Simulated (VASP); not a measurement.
# Be2CdO3 (P6/mmm) in VASP: a series of runs

Be2CdO3 is run at these levels: PBE; tasks: single point, relaxation of cell and atoms.

All numbers are computed with VASP 6.6.1; they aren't measurements. Logs are shortened: lines on timing, memory, paths and dates and some standing lists are left out, and cuts for length are marked.

## (1) The cell of the first run

Symmetry: P6/mmm, No. 191, hexagonal system. Conventional cell: a = 4.935 Å, b = 4.935 Å, c = 2.497 Å, α = 90.00°, β = 90.00°, γ = 120.00°. Within 2.5 Å of Be (site symmetry -6m2) lie 6 O at 1.89 Å and 2 Be at 2.50 Å. Cd (site symmetry 6/mmm) has 2 Cd at 2.50 Å and 12 O at 2.77 Å and 6 Be at 2.85 Å within 3.3 Å. O (site symmetry mmm) has 4 Be at 1.89 Å and 6 O at 2.47 to 2.50 Å within 2.5 Å.

The cell was built from a structure type or drawn by symmetry, and may not be a known phase.

## (2) Single point, PBE

INCAR reads:

```
PREC     = Accurate       # precision mode
ENCUT    = 600            # plane-wave cutoff, eV
EDIFF    = 1E-6           # SCF threshold, eV
ISMEAR   = 0              # smearing method
SIGMA    = 0.15           # smearing width, eV
LREAL    = False          # projectors in reciprocal space
LASPH    = True           # aspherical terms in the spheres
NELM     = 120            # most SCF steps
ALGO     = Normal         # electronic algorithm
ISIF     = 2              # what is computed and relaxed
LWAVE    = False          # write WAVECAR
LCHARG   = False          # write CHGCAR
GGA      = PE             # functional
NBANDS   = 26             # bands
GGA_COMPAT= False
```

KPOINTS reads:

```
Automatic mesh
0
Gamma
  3 3 3
```

POSCAR reads:

```
Be2CdO3
1.0
    4.9349133001     -0.0000000033      0.0000000000
   -2.4674566472      4.2737602850      0.0000000000
    0.0000000000      0.0000000000      2.4968818085
Be Cd O
2 1 3
Direct
    0.3333333333      0.6666666667      0.5000000000
    0.6666666667      0.3333333333      0.5000000000
    0.0000000000      0.0000000000      0.5000000000
    0.5000000000      0.0000000000      0.0000000000
    0.0000000000      0.5000000000      0.0000000000
    0.5000000000      0.5000000000      0.0000000000
```

Potentials or basis: VASP PAW PBE potentials, release 64 (Be, Cd, O).

Run with:

```console
$ cat potpaw_PBE.64/Be/POTCAR potpaw_PBE.64/Cd/POTCAR potpaw_PBE.64/O/POTCAR > POTCAR
$ mpirun -np 1 vasp_std > vasp.out
```

OUTCAR:

```text
PREC = Accurate
   ENCUT = 600
   EDIFF = 1E-6
   ISMEAR = 0
   LREAL = False
   LASPH = True
   NELM = 120
   ISIF = 2
   GGA = PE

 ion  position               nearest neighbor table
   1  0.333  0.667  0.500-   4 1.89   4 1.89   5 1.89   5 1.89   6 1.89   6 1.89   3 2.85   3 2.85
                             3 2.85
   2  0.667  0.333  0.500-   4 1.89   4 1.89   5 1.89   5 1.89   6 1.89   6 1.89   3 2.85   3 2.85
                             3 2.85
   3  0.000  0.000  0.500-   6 2.77   6 2.77   6 2.77   6 2.77   5 2.77   5 2.77   5 2.77   5 2.77
                             4 2.77   4 2.77   4 2.77   4 2.77   1 2.85   2 2.85   1 2.85   2 2.85
   4  0.500  0.000  0.000-   1 1.89   2 1.89   1 1.89   2 1.89   3 2.77   3 2.77   3 2.77   3 2.77

   5  0.000  0.500  0.000-   1 1.89   2 1.89   1 1.89   2 1.89   3 2.77   3 2.77   3 2.77   3 2.77

   6  0.500  0.500  0.000-   1 1.89   2 1.89   1 1.89   2 1.89   3 2.77   3 2.77   3 2.77   3 2.77

  LATTYP: Found a hexagonal cell.
 ALAT       =     4.9349133001
 C/A-ratio  =     0.5059626495

  Lattice vectors:

 A1 = (   4.9349133001,  -0.0000000033,   0.0000000000)
 A2 = (  -2.4674566472,   4.2737602850,   0.0000000000)
 A3 = (   0.0000000000,   0.0000000000,   2.4968818085)

Analysis of symmetry for initial positions (statically):
=====================================================================
 Subroutine PRICEL returns:
 Original cell was already a primitive cell.

 Routine SETGRP: Setting up the symmetry group for a
 hexagonal supercell.

 Subroutine GETGRP returns: Found 24 space group operations
 (whereof 24 operations were pure point group operations)
 out of a pool of 24 trial point group operations.

The static configuration has the point symmetry D_6h.

Analysis of symmetry for dynamics (positions and initial velocities):
=====================================================================
 Subroutine PRICEL returns:
 Original cell was already a primitive cell.

 Routine SETGRP: Setting up the symmetry group for a
 hexagonal supercell.

 Subroutine GETGRP returns: Found 24 space group operations
 (whereof 24 operations were pure point group operations)
 out of a pool of 24 trial point group operations.

The dynamic configuration has the point symmetry D_6h.

 Subroutine INISYM returns: Found 24 space group operations
 (whereof 24 operations are pure point group operations),
 and found     1 'primitive' translations

----------------------------------------------------------------------------------------

                                     Primitive cell

  volume of cell :      52.6608

  direct lattice vectors                    reciprocal lattice vectors
     4.934913300 -0.000000003  0.000000000     0.202637805  0.116992991  0.000000000
    -2.467456647  4.273760285  0.000000000     0.000000000  0.233985983  0.000000000
     0.000000000  0.000000000  2.496881808     0.000000000  0.000000000  0.400499534

  length of vectors
     4.934913300  4.934913300  2.496881808     0.233985983  0.233985983  0.400499534

  position of ions in fractional coordinates (direct lattice)
     0.333333333  0.666666667  0.500000000
     0.666666667  0.333333333  0.500000000
     0.000000000  0.000000000  0.500000000
     0.500000000  1.000000000  0.000000000
     1.000000000  0.500000000  0.000000000
     0.500000000  0.500000000  0.000000000

  ion indices of the primitive-cell ions
   primitive index   ion index
                 1           1
                 2           2
                 3           3
                 4           4
                 5           5
                 6           6

----------------------------------------------------------------------------------------

 KPOINTS: Automatic mesh

Automatic generation of k-mesh.
 Grid dimensions read from file:
 generate k-points for:    3    3    3

 Generating k-lattice:

  Cartesian coordinates                     Fractional coordinates (reciprocal lattice)
     0.067545935  0.038997664  0.000000000     0.333333333 -0.000000000  0.000000000
     0.000000000  0.077995328  0.000000000    -0.000000000  0.333333333  0.000000000
     0.000000000  0.000000000  0.133499845     0.000000000  0.000000000  0.333333333

  Length of vectors
     0.077995328  0.077995328  0.133499845

  Shift w.r.t. Gamma in fractional coordinates (k-lattice)
     0.000000000  0.000000000  0.000000000

 Subroutine IBZKPT returns following result:
 ===========================================

 Found      6 irreducible k-points:

 Following reciprocal coordinates:
            Coordinates               Weight
  0.000000  0.000000  0.000000      1.000000
  0.333333  0.000000  0.000000      6.000000
  0.333333  0.333333  0.000000      2.000000
  0.000000  0.000000  0.333333      2.000000
  0.333333  0.000000  0.333333     12.000000
  0.333333  0.333333  0.333333      4.000000
   k-points           NKPTS =      6   k-points in BZ     NKDIM =      6   number of bands    NBANDS=     26
   number of dos      NEDOS =    301   number of ions     NIONS =      6
   total plane-waves  NPLWV =  32000
   dimension x,y,z NGX =    40 NGY =   40 NGZ =   20
   dimension x,y,z NGXF=    80 NGYF=   80 NGZF=   40
   ions per type =               2   1   3
   NGX,Y,Z   is equivalent  to a cutoff of  13.48, 13.48, 13.32 a.u.
   NGXF,Y,Z  is equivalent  to a cutoff of  26.95, 26.95, 26.63 a.u.
 SYSTEM =  unknown system
   PREC   = accura    normal or accurate (medium, high low for compatibility)
   ISTART =      0    job   : 0-new  1-cont  2-samecut
   ICHARG =      2    charge: 1-file 2-atom 10-const
   ISPIN  =      1    spin polarized calculation?
   LNONCOLLINEAR =      F non collinear calculations
   LSORBIT =      F    spin-orbit coupling
   LASPH  =      T    aspherical Exc in radial PAW
   ENCUT  =  600.0 eV  44.10 Ry    6.64 a.u.   9.86  9.86  4.99*2*pi/ulx,y,z
   NELM   =    120;   NELMIN=  2; NELMDL= -5     # of ELM steps
   EDIFF  = 0.1E-05   stopping-criterion for ELM
   LREAL  =      F    real-space projection
   EDIFFG = 0.1E-04   stopping-criterion for IOM
   NSW    =      0    number of steps for IOM
   IBRION =     -1    ionic relax: 0-MD 1-quasi-New 2-CG
   NFREE  =      0    steps in history (QN), initial steepest desc. (CG)
   ISIF   =      2    stress and relaxation
   ISYM   =      2    0-nonsym 1-usesym 2-fastsym
   POTIM  = 0.5000    time-step for ionic-motion
   TEBEG  =    0.0;   TEEND  =   0.0 temperature during run
   PSTRESS=    0.0 pullay stress
   NELECT =      34.0000    total number of electrons
   NUPDOWN=      -1.0000    fix difference up-down
   EMIN   =  10.00;   EMAX   =-10.00  energy-range for DOS
   EFERMI =   0.00;   METHOD = LEGACY
   ISMEAR =     0;   SIGMA  =   0.15  broadening in eV -4-tet -1-fermi 0-gaus
   EFERMI_NEDOS =   21; number of points for ismear=-14 and -15
   IALGO  =     38    algorithm
   IMIX   =      4    mixing-type and parameters
     AMIX     =   0.40;   BMIX     =  1.00
     AMIX_MAG =   1.60;   BMIX_MAG =  1.00
  volume/ion in A,a.u.               =       8.78        59.23
  Fermi-wavevector in a.u.,A,eV,Ry     =   1.414942  2.673852 27.239684  2.002060
  Thomas-Fermi vector in A             =   2.536432
   LORBIT       =      0    0 simple, 1 ext, 2 COOP (PROOUT), +10 PAW based schemes
   GGA     = PE    functional components
   LHFCALC =     F    Hartree Fock is set to
   AEXX    =    0.0000 exact exchange contribution
   IVDW    =     0    specifies the selected vdW correction
   LEPSILON=     F    determine dielectric tensor
   LRPA    =     F    only Hartree local field effects (RPA)
 non-spin polarized calculation
 Gauss-broadening in eV      SIGMA  =   0.15
  energy-cutoff  :      600.00
  volume of cell :       52.66
 maximum number of plane-waves:      1768
 NGX is ok and might be reduce to    40
   NGX = 19   NGY = 19   NGZ =  9

 number of electron      33.9999996 magnetization

 Free energy of the ion-electron system (eV)
  ---------------------------------------------------
  ext. energy  EPLUGINS =         0.00000000
  ---------------------------------------------------
  free energy    TOTEN  =       -29.73567663 eV

  energy without entropy =      -29.68479160  energy(sigma->0) =      -29.71023412

 E-fermi :   4.6084     XC(G=0): -11.7958

 val. band max:        4.5884348306   @ k =   0.0000   0.0000   0.3333
 cond. band min:       4.7516250773   @ k =   0.3333   0.0000   0.0000
 fundamental gap:      0.1631902466
 Fermi energy:         4.6084416293

 k-point     1 :       0.0000    0.0000    0.0000
  band No.  band energies     occupation
      1     -14.7566      2.00000
      2     -12.7684      2.00000
      3     -12.7684      2.00000
      4      -6.2817      2.00000
      5      -4.0942      2.00000
      6      -4.0942      2.00000
[... 18 lines left out ...]
     25      18.0718      0.00000
     26      19.4457      0.00000

 k-point     2 :       0.3333    0.0000    0.0000
  band No.  band energies     occupation
      1     -14.3802      2.00000
      2     -13.2884      2.00000
      3     -12.7704      2.00000
      4      -6.2884      2.00000
      5      -4.3630      2.00000
      6      -4.3222      2.00000
[... 18 lines left out ...]
     25      17.6162      0.00000
     26      17.9142      0.00000

 k-point     3 :       0.3333    0.3333    0.0000
  band No.  band energies     occupation
      1     -13.8439      2.00000
      2     -13.8439      2.00000
      3     -12.8276      2.00000
      4      -6.2905      2.00000
      5      -4.4150      2.00000
      6      -4.4150      2.00000
[... 18 lines left out ...]
     25      17.3190      0.00000
     26      17.3190      0.00000

 k-point     4 :       0.0000    0.0000    0.3333
  band No.  band energies     occupation
      1     -13.8059      2.00000
      2     -11.8170      2.00000
      3     -11.8170      2.00000
      4      -4.9296      2.00000
      5      -4.9296      2.00000
      6      -4.1409      2.00000
[... 18 lines left out ...]
     25      16.1930      0.00000
     26      18.6787      0.00000

 k-point     5 :       0.3333    0.0000    0.3333
  band No.  band energies     occupation
      1     -13.4651      2.00000
      2     -12.3516      2.00000
      3     -11.8411      2.00000
      4      -4.8243      2.00000
      5      -4.7183      2.00000
      6      -4.1327      2.00000
[... 18 lines left out ...]
     25      15.7627      0.00000
     26      18.4355      0.00000

 k-point     6 :       0.3333    0.3333    0.3333
  band No.  band energies     occupation
      1     -12.9486      2.00000
      2     -12.9486      2.00000
      3     -11.8637      2.00000
      4      -4.6981      2.00000
      5      -4.6981      2.00000
      6      -4.1055      2.00000
[... 18 lines left out ...]
     25      17.4132      0.00000
     26      17.4132      0.00000

------------------------ aborting loop because EDIFF is reached ----------------------------------------

  FORCE on cell =-STRESS in cart. coord.  units (eV):
  Direction    XX          YY          ZZ          XY          YZ          ZX
  --------------------------------------------------------------------------------------
  -------------------------------------------------------------------------------------
  Total        0.2543734      0.2543734      0.2526090     -0.0000000      0.0000000      0.0000000
  in kB        7.7391739      7.7391739      7.6854940     -0.0000000      0.0000000      0.0000000
  external PRESSURE =       7.7212806 kB  Pullay stress =       0.0000000 kB

 VOLUME and BASIS-vectors are now :
 -----------------------------------------------------------------------------
  energy-cutoff  :      600.00
  volume of cell :       52.66
      direct lattice vectors                 reciprocal lattice vectors
     4.934913300 -0.000000003  0.000000000     0.202637805  0.116992991  0.000000000
    -2.467456647  4.273760285  0.000000000     0.000000000  0.233985983  0.000000000
     0.000000000  0.000000000  2.496881808     0.000000000  0.000000000  0.400499534

 POSITION                                       TOTAL-FORCE (eV/Angst)
 -----------------------------------------------------------------------------------
      0.00000      2.84917      1.24844         0.000000      0.000000      0.000000
      2.46746      1.42459      1.24844        -0.000000      0.000000     -0.000000
      0.00000      0.00000      1.24844         0.000000     -0.000000      0.000000
      2.46746     -0.00000      0.00000         0.000000     -0.000000      0.000000
     -1.23373      2.13688      0.00000         0.000000     -0.000000      0.000000
      1.23373      2.13688      0.00000         0.000000     -0.000000      0.000000
 -----------------------------------------------------------------------------------
    total drift:                               -0.000000      0.000000     -0.000000

  FREE ENERGIE OF THE ION-ELECTRON SYSTEM (eV)
  ---------------------------------------------------
  free  energy   TOTEN  =       -29.7356766293 eV

  energy  without entropy=      -29.6847916030  energy(sigma->0) =      -29.71023412
```

Wall time 28 s (1 thread of Intel Xeon 8259CL, shared host); peak memory 0.18 GiB.

Results:

```
Free energy            : -29.7357 eV
Pressure               : 0.8 GPa
Band gap on the k mesh : zero (bands 17 and 18 overlap by 0.02 eV)
```

Caveat: the k points lie up to 0.84 Å⁻¹ apart; semilocal functionals underestimate gaps, so a narrow gap can read as zero.

[end of part 1 of 2]
